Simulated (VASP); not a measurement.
Here is a VASP 6.6.1 calculation.

File POSCAR:

```
HCl
1.0
    8.4901850000      0.0000000000      0.0000000000
    0.0000000000      8.4901850000      0.0000000000
    0.0000000000      0.0000000000      8.4901850000
Cl H
12 12
Direct
    0.1461098904      0.0473841265      0.3208175087
    0.8751988325      0.8012664035      0.5480328167
    0.6309756501      0.1869099437      0.2809243850
    0.3193569987      0.0860287497      0.9428063111
    0.7369686291     -0.0354173672      0.9060462169
    1.0008733614      0.3877065105      0.6006700678
    0.4676812107      0.7107736757      0.1634593357
    0.9372822854      0.7121752942      0.1448731683
    0.1799489646      0.7122459640      0.8375789220
    0.5362309537      0.4565035980      0.6107169632
    0.4471045095      0.8830667412      0.5654647101
   -0.0413418553      0.3242449958      1.0170214194
    0.2236464812      0.0494806650      0.1840478152
    0.9084372131      0.7970262132      0.4021231575
    0.6050162629      0.2807123755      0.3957275372
    0.2415612852     -0.0415303082      0.8910524329
    0.6297507063      0.0588090837      0.8540921075
    0.9899195365      0.5411778424      0.6226719441
    0.5670783381      0.8177089192      0.1206923053
    0.9362811293      0.5592339861      0.1251091702
    0.2852941367      0.7461910430      0.7307261267
    0.5832617310      0.5454415893      0.4974803258
    0.3546212479      0.9302624148      0.4543481679
    0.0303526955      0.3353754954      0.8765180028
```

Contents of INCAR.step1:

```
SYSTEM = HCl
ALGO     = Normal         ! electronic algorithm
EDIFF    = 1E-4           ! SCF threshold, eV
ENCUT    = 520            ! plane-wave cutoff, eV
GGA      = PE             ! functional
ISMEAR   = -1             ! smearing method
LASPH    = .TRUE.         ! aspherical terms in the spheres
LCHARG   = .FALSE.        ! write CHGCAR
LREAL    = Auto         
LWAVE    = .TRUE.         ! write WAVECAR
NBANDS   = 66             ! bands
NELM     = 100            ! most SCF steps
PREC     = Accurate       ! precision mode
SIGMA    = 0.02           ! smearing width, eV
```

The input INCAR.step2:

```
SYSTEM = HCl
ALGO     = Normal         ! electronic algorithm
EDIFF    = 1E-6           ! SCF threshold, eV
ENCUT    = 520            ! plane-wave cutoff, eV
ISIF     = 2              ! what is computed and relaxed
ISMEAR   = -1             ! smearing method
ISTART   = 1            
IVDW     = 12             ! dispersion correction
LASPH    = .TRUE.         ! aspherical terms in the spheres
LCHARG   = .FALSE.        ! write CHGCAR
LMIXTAU  = .TRUE.       
LREAL    = Auto         
LWAVE    = .FALSE.        ! write WAVECAR
METAGGA  = R2SCAN         ! meta-GGA
NBANDS   = 66             ! bands
NELM     = 100            ! most SCF steps
PREC     = Accurate       ! precision mode
SIGMA    = 0.02           ! smearing width, eV
VDW_A1   = 0.49484001   
VDW_A2   = 5.73083694   
VDW_S6   = 1.0          
VDW_S8   = 0.78981345
```

KPOINTS

```
k-points
0
G
  1 1 1
  0 0 0
```

Potentials or basis: VASP PAW PBE potentials, release 64 (Cl, H).

Run with:

```bash
$ cat potpaw_PBE.64/Cl/POTCAR potpaw_PBE.64/H/POTCAR > POTCAR
$ cp INCAR.step1 INCAR
$ mpirun -np 1 vasp_gam > vasp.out
$ cp INCAR.step2 INCAR
$ mpirun -np 1 vasp_gam > vasp.out
```

**Question.** Predict the pressure.

**Answer.** -0.5 GPa.

**Question.** Predict the dispersion energy per atom.

**Answer.** -0.032 eV.

Stress tensor (GPa, compression positive):
```
-0.35 -0.22  0.24
-0.22 -0.75  0.12
 0.24  0.12 -0.41
```

Caveat: the k points lie up to 0.74 Å⁻¹ apart; the PAW data sets were made with another functional, which shifts forces and pressure a little.

The r2SCAN+D3(BJ) single point behind this (24 atoms in its input) took 5.3 min on one MPI rank of Intel Xeon Platinum 8259CL (Skylake/Cascade Lake). The host was shared with other jobs.
